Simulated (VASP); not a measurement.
# Hf3N4 in VASP: notebook

The runs below take Hf3N4 through single point, with PBEsol.

Everything below comes from runs of VASP 6.6.1. Logs are shortened: lines on timing, memory, paths and dates and some standing lists are left out, and cuts for length are marked.

## 1. The cell of the first run

The cell holds a slab with vacuum, 7 atoms: a = 3.183 Å, b = 3.183 Å, c = 24.797 Å, α = 90.00°, β = 90.00°, γ = 120.00°.

## 2. Single point, PBEsol

The input, INCAR:

```
PREC = Accurate ; ENCUT = 520
EDIFF = 1E-6 ; ISMEAR = 0
SIGMA = 0.1 ; LREAL = F
LASPH = T ; NELM = 100
ALGO = Normal ; ISIF = 2
LWAVE = F ; LCHARG = F
LDIPOL = T ; IDIPOL = 3
DIPOL = 0.5 0.5 0.499 ; GGA = PS
NBANDS = 34
```

The input, KPOINTS:

```
Automatic mesh
0
Gamma
  9 9 1
```

The input, POSCAR:

```
Hf3N4
1.0
    3.1830776025      0.0000000000      0.0000000000
   -1.5915388012      2.7566260660      0.0000000000
    0.0000000000      0.0000000000     24.7969159377
N Hf
4 3
Direct
    0.3333333333      0.6666666667      0.3427845633
    0.0000000000      0.0000000000      0.4475948544
    0.6666666667      0.3333333333      0.5485558195
    0.3333333333      0.6666666667      0.6462833087
    0.6666666667      0.3333333333      0.3951897088
    0.3333333333      0.6666666667      0.5006029962
    0.0000000000      0.0000000000      0.6144508214
```

Potentials or basis: VASP PAW PBE potentials, release 64 (N, Hf_pv).

Started as:

```
cat potpaw_PBE.64/N/POTCAR potpaw_PBE.64/Hf_pv/POTCAR > POTCAR
mpirun -np 1 vasp_std > vasp.out
```

OUTCAR:

```text
PREC = Accurate
   ENCUT = 520
   EDIFF = 1E-6
   ISMEAR = 0
   LREAL = F
   LASPH = T
   NELM = 100
   ISIF = 2
   GGA = PS

 ion  position               nearest neighbor table
   1  0.333  0.667  0.343-   5 2.25   5 2.25   5 2.25
   2  0.000  0.000  0.448-   5 2.25   5 2.25   5 2.25   6 2.26   6 2.26   6 2.26
   3  0.667  0.333  0.549-   6 2.19   6 2.19   6 2.19   7 2.46   7 2.46   7 2.46
   4  0.333  0.667  0.646-   7 2.00   7 2.00   7 2.00
   5  0.667  0.333  0.395-   1 2.25   1 2.25   1 2.25   2 2.25   2 2.25   2 2.25   6 3.20   6 3.20
                             6 3.20
   6  0.333  0.667  0.501-   3 2.19   3 2.19   3 2.19   2 2.26   2 2.26   2 2.26   5 3.20   5 3.20
                             5 3.20   7 3.37   7 3.37   7 3.37
   7  0.000  0.000  0.614-   4 2.00   4 2.00   4 2.00   3 2.46   3 2.46   3 2.46   6 3.37   6 3.37
                             6 3.37

  LATTYP: Found a hexagonal cell.
 ALAT       =     3.1830776025
 C/A-ratio  =     7.7902329237

  Lattice vectors:

 A1 = (   3.1830776025,   0.0000000000,   0.0000000000)
 A2 = (  -1.5915388012,   2.7566260660,   0.0000000000)
 A3 = (   0.0000000000,   0.0000000000,  24.7969159377)

Analysis of symmetry for initial positions (statically):
=====================================================================
 Subroutine PRICEL returns:
 Original cell was already a primitive cell.

 Routine SETGRP: Setting up the symmetry group for a
 hexagonal supercell.

 Subroutine GETGRP returns: Found  6 space group operations
 (whereof  6 operations were pure point group operations)
 out of a pool of 24 trial point group operations.

The static configuration has the point symmetry C_3v.

Analysis of symmetry for dynamics (positions and initial velocities):
=====================================================================
 Subroutine PRICEL returns:
 Original cell was already a primitive cell.

 Routine SETGRP: Setting up the symmetry group for a
 hexagonal supercell.

 Subroutine GETGRP returns: Found  6 space group operations
 (whereof  6 operations were pure point group operations)
 out of a pool of 24 trial point group operations.

The dynamic configuration has the point symmetry C_3v.

 Subroutine INISYM returns: Found  6 space group operations
 (whereof  6 operations are pure point group operations),
 and found     1 'primitive' translations

----------------------------------------------------------------------------------------

                                     Primitive cell

  volume of cell :     217.5819

  direct lattice vectors                    reciprocal lattice vectors
     3.183077603  0.000000000  0.000000000     0.314161364  0.181381148  0.000000000
    -1.591538801  2.756626066  0.000000000     0.000000000  0.362762296  0.000000000
     0.000000000  0.000000000 24.796915938     0.000000000  0.000000000  0.040327596

  length of vectors
     3.183077603  3.183077602 24.796915938     0.362762296  0.362762296  0.040327596

  position of ions in fractional coordinates (direct lattice)
     0.333333333  0.666666667  0.342784563
     0.000000000  0.000000000  0.447594854
     0.666666667  0.333333333  0.548555820
     0.333333333  0.666666667  0.646283309
     0.666666667  0.333333333  0.395189709
     0.333333333  0.666666667  0.500602996
     0.000000000  0.000000000  0.614450821

  ion indices of the primitive-cell ions
   primitive index   ion index
                 1           1
                 2           2
                 3           3
                 4           4
                 5           5
                 6           6
                 7           7

----------------------------------------------------------------------------------------

 KPOINTS: Automatic mesh

Automatic generation of k-mesh.
 Grid dimensions read from file:
 generate k-points for:    9    9    1

 Generating k-lattice:

  Cartesian coordinates                     Fractional coordinates (reciprocal lattice)
     0.034906818  0.020153461  0.000000000     0.111111111 -0.000000000  0.000000000
     0.000000000  0.040306922  0.000000000     0.000000000  0.111111111  0.000000000
     0.000000000  0.000000000  0.040327596     0.000000000  0.000000000  1.000000000

  Length of vectors
     0.040306922  0.040306922  0.040327596

  Shift w.r.t. Gamma in fractional coordinates (k-lattice)
     0.000000000  0.000000000  0.000000000

 Subroutine IBZKPT returns following result:
 ===========================================

 Found     12 irreducible k-points:

 Following reciprocal coordinates:
            Coordinates               Weight
  0.000000  0.000000  0.000000      1.000000
  0.111111  0.000000  0.000000      6.000000
  0.222222  0.000000  0.000000      6.000000
  0.333333 -0.000000  0.000000      6.000000
  0.444444  0.000000  0.000000      6.000000
  0.111111  0.111111  0.000000      6.000000
  0.222222  0.111111  0.000000     12.000000
  0.333333  0.111111  0.000000     12.000000
  0.444444  0.111111  0.000000      6.000000
  0.222222  0.222222  0.000000      6.000000
  0.333333  0.222222  0.000000     12.000000
  0.333333  0.333333  0.000000      2.000000
   k-points           NKPTS =     12   k-points in BZ     NKDIM =     12   number of bands    NBANDS=     34
   number of dos      NEDOS =    301   number of ions     NIONS =      7
   total plane-waves  NPLWV = 110592
   dimension x,y,z NGX =    24 NGY =   24 NGZ =  192
   dimension x,y,z NGXF=    48 NGYF=   48 NGZF=  384
   ions per type =               4   3
   NGX,Y,Z   is equivalent  to a cutoff of  12.53, 12.53, 12.87 a.u.
   NGXF,Y,Z  is equivalent  to a cutoff of  25.07, 25.07, 25.74 a.u.
 SYSTEM =  unknown system
   PREC   = accura    normal or accurate (medium, high low for compatibility)
   ISTART =      0    job   : 0-new  1-cont  2-samecut
   ICHARG =      2    charge: 1-file 2-atom 10-const
   ISPIN  =      1    spin polarized calculation?
   LNONCOLLINEAR =      F non collinear calculations
   LSORBIT =      F    spin-orbit coupling
   LASPH  =      T    aspherical Exc in radial PAW
   ENCUT  =  520.0 eV  38.22 Ry    6.18 a.u.   5.92  5.92 46.11*2*pi/ulx,y,z
   NELM   =    100;   NELMIN=  2; NELMDL= -5     # of ELM steps
   EDIFF  = 0.1E-05   stopping-criterion for ELM
   LREAL  =      F    real-space projection
   EDIFFG = 0.1E-04   stopping-criterion for IOM
   NSW    =      0    number of steps for IOM
   IBRION =     -1    ionic relax: 0-MD 1-quasi-New 2-CG
   NFREE  =      0    steps in history (QN), initial steepest desc. (CG)
   ISIF   =      2    stress and relaxation
   ISYM   =      2    0-nonsym 1-usesym 2-fastsym
   POTIM  = 0.5000    time-step for ionic-motion
   TEBEG  =    0.0;   TEEND  =   0.0 temperature during run
   PSTRESS=    0.0 pullay stress
   NELECT =      50.0000    total number of electrons
   NUPDOWN=      -1.0000    fix difference up-down
   EMIN   =  10.00;   EMAX   =-10.00  energy-range for DOS
   EFERMI =   0.00;   METHOD = LEGACY
   ISMEAR =     0;   SIGMA  =   0.10  broadening in eV -4-tet -1-fermi 0-gaus
   EFERMI_NEDOS =   21; number of points for ismear=-14 and -15
   IALGO  =     38    algorithm
   IMIX   =      4    mixing-type and parameters
     AMIX     =   0.40;   BMIX     =  1.00
     AMIX_MAG =   1.60;   BMIX_MAG =  1.00
  volume/ion in A,a.u.               =      31.08       209.76
  Fermi-wavevector in a.u.,A,eV,Ry     =   1.002745  1.894914 13.680629  1.005498
  Thomas-Fermi vector in A             =   2.135252
   LORBIT       =      0    0 simple, 1 ext, 2 COOP (PROOUT), +10 PAW based schemes
   GGA     = PS    functional components
   LHFCALC =     F    Hartree Fock is set to
   AEXX    =    0.0000 exact exchange contribution
   IVDW    =     0    specifies the selected vdW correction
   LEPSILON=     F    determine dielectric tensor
   LRPA    =     F    only Hartree local field effects (RPA)
 non-spin polarized calculation
 Gauss-broadening in eV      SIGMA  =   0.10
  energy-cutoff  :      520.00
  volume of cell :      217.58
 maximum number of plane-waves:      5892
 NGX is ok and might be reduce to    24
   NGX = 11   NGY = 11   NGZ = 93

 dipolmoment           0.000000      0.000000      1.635390 electrons x Angstroem

 number of electron      50.0000012 magnetization

 dipolmoment           0.000000      0.000000     -0.089340 electrons x Angstroem

 Free energy of the ion-electron system (eV)
  ---------------------------------------------------
  ext. energy  EPLUGINS =         0.00000000
  ---------------------------------------------------
  free energy    TOTEN  =       -75.14691226 eV

  energy without entropy =      -75.13768385  energy(sigma->0) =      -75.14229805

 E-fermi :  -2.2918     XC(G=0):  -5.1902

 val. band max:       -2.3967271605   @ k =   0.4444   0.0000   0.0000
 cond. band min:      -2.2815918526   @ k =   0.0000   0.0000   0.0000
 fundamental gap:      0.1151353078
 Fermi energy:        -2.2917941551

 k-point     1 :       0.0000    0.0000    0.0000
  band No.  band energies     occupation
      1     -33.9008      2.00000
      2     -33.3743      2.00000
      3     -33.3743      2.00000
      4     -32.4907      2.00000
      5     -32.1501      2.00000
      6     -32.0112      2.00000
[... 26 lines left out ...]
     33       1.8499      0.00000
     34       1.8499      0.00000

 k-point     2 :       0.1111    0.0000    0.0000
  band No.  band energies     occupation
      1     -33.8776      2.00000
      2     -33.4717      2.00000
      3     -33.3940      2.00000
      4     -32.4750      2.00000
      5     -32.1366      2.00000
      6     -32.1138      2.00000
[... 26 lines left out ...]
     33       2.0820      0.00000
     34       2.0879      0.00000
[... 331 lines left out ...]
     33       3.0994      0.00000
     34       3.8253      0.00000

 k-point    12 :       0.3333    0.3333    0.0000
  band No.  band energies     occupation
      1     -33.9176      2.00000
      2     -33.8933      2.00000
      3     -33.6744      2.00000
      4     -32.6822      2.00000
      5     -32.5160      2.00000
      6     -32.3307      2.00000
[... 26 lines left out ...]
     33       2.9722      0.00000
     34       3.2193      0.00000

------------------------ aborting loop because EDIFF is reached ----------------------------------------

 vacuum level on the upper side and lower side of the slab       (xc-potential included)        -1.224         0.589

  FORCE on cell =-STRESS in cart. coord.  units (eV):
  Direction    XX          YY          ZZ          XY          YZ          ZX
  --------------------------------------------------------------------------------------
  -------------------------------------------------------------------------------------
  Total        2.1955917      2.1955917     -5.1179342      0.0000000      0.0000000     -0.0000000
  in kB       16.1673713     16.1673713    -37.6862151      0.0000000      0.0000000     -0.0000000
  external PRESSURE =      -1.7838242 kB  Pullay stress =       0.0000000 kB

 VOLUME and BASIS-vectors are now :
 -----------------------------------------------------------------------------
  energy-cutoff  :      520.00
  volume of cell :      217.58
      direct lattice vectors                 reciprocal lattice vectors
     3.183077603  0.000000000  0.000000000     0.314161364  0.181381148  0.000000000
    -1.591538801  2.756626066  0.000000000     0.000000000  0.362762296  0.000000000
     0.000000000  0.000000000 24.796915938     0.000000000  0.000000000  0.040327596

 POSITION                                       TOTAL-FORCE (eV/Angst)
 -----------------------------------------------------------------------------------
     -0.00000      1.83775      8.50000         0.000000     -0.000000      5.354959
      0.00000      0.00000     11.09897        -0.000000     -0.000000      1.867927
      1.59154      0.91888     13.60249        -0.000000      0.000000     -0.034978
     -0.00000      1.83775     16.02583        -0.000000      0.000000     -0.072291
      1.59154      0.91888      9.79949        -0.000000     -0.000000     -7.141161
     -0.00000      1.83775     12.41341        -0.000000     -0.000000      0.032318
      0.00000      0.00000     15.23649        -0.000000      0.000000     -0.006773
 -----------------------------------------------------------------------------------
    total drift:                                0.000000     -0.000000      0.000591

  FREE ENERGIE OF THE ION-ELECTRON SYSTEM (eV)
  ---------------------------------------------------
  free  energy   TOTEN  =       -75.1469122605 eV

  energy  without entropy=      -75.1376838471  energy(sigma->0) =      -75.14229805

 vacuum level on the upper side and lower side of the slab         3.711         5.572
```

It took 10 min on 1 thread of Intel Xeon Platinum 8259CL at 2.50GHz (Skylake/Cascade Lake), shared host; peak memory 0.35 GiB.

What came out:

```
Free energy   : -75.1469 eV
Largest force : 7.141 eV/Å
```

Forces in eV/Å, atoms in the order of the input:
```
N    0.000  0.000  5.355
N    0.000  0.000  1.868
N    0.000  0.000 -0.035
N    0.000  0.000 -0.072
Hf   0.000  0.000 -7.141
Hf   0.000  0.000  0.032
Hf   0.000  0.000 -0.007
```

Levels at points of the mesh, in eV from the Fermi level:
```tsv
k point	band 22	band 23	band 24	band 25	band 26	band 27	band 28	band 29
(0.00, 0.00, 0.00)	-2.58	-1.08	0.01	0.01	1.15	1.15	1.28	2.93
```

Caveat: the PAW data sets were made with another functional, which shifts forces and pressure a little; spin-orbit coupling is left out, which moves the levels of the heavy elements.

## 3. Single point, PBEsol

INCAR is that of step 2.

KPOINTS is that of step 2.

The input, POSCAR:

```
Hf3N4
1.0
    3.1830776023      0.0000000000      0.0000000000
   -1.5915388012      2.7566260658      0.0000000000
    0.0000000000      0.0000000000     24.7969159374
N Hf
4 3
Direct
    0.3333333333      0.6666666667      0.3427845633
    0.0000000000      0.0000000000      0.4475948544
    0.6666666667      0.3333333333      0.5485558216
    0.3333333333      0.6666666667      0.6462833138
    0.6666666667      0.3333333333      0.3951897088
    0.3333333333      0.6666666667      0.5006029993
    0.0000000000      0.0000000000      0.6144508266
```

Potentials or basis: VASP PAW PBE potentials, release 64 (N, Hf_pv).

Started as:

```
cat potpaw_PBE.64/N/POTCAR potpaw_PBE.64/Hf_pv/POTCAR > POTCAR
mpirun -np 1 vasp_std > vasp.out
```

Wall time 5.2 min (1 thread of Intel Xeon 6975P-C (Granite Rapids), shared host); peak memory 0.34 GiB.

Results (log left out):

| Item | Value |
| --- | --- |
| Free energy | -75.1469 eV |
| Largest force | 7.141 eV/Å |

Forces on the atoms (eV/Å):
```
N    0.000  0.000  5.355
N    0.000  0.000  1.868
N    0.000  0.000 -0.035
N    0.000  0.000 -0.072
Hf   0.000  0.000 -7.141
Hf   0.000  0.000  0.032
Hf   0.000  0.000 -0.007
```

Levels at points of the mesh, in eV from the Fermi level:
```tsv
k point	band 23	band 24	band 25	band 26	band 27	band 28
(0.00, 0.00, 0.00)	-1.08	0.01	0.01	1.15	1.15	1.28
```

Caveat: the PAW data sets were made with another functional, which shifts forces and pressure a little; spin-orbit coupling is left out, which moves the levels of the heavy elements.
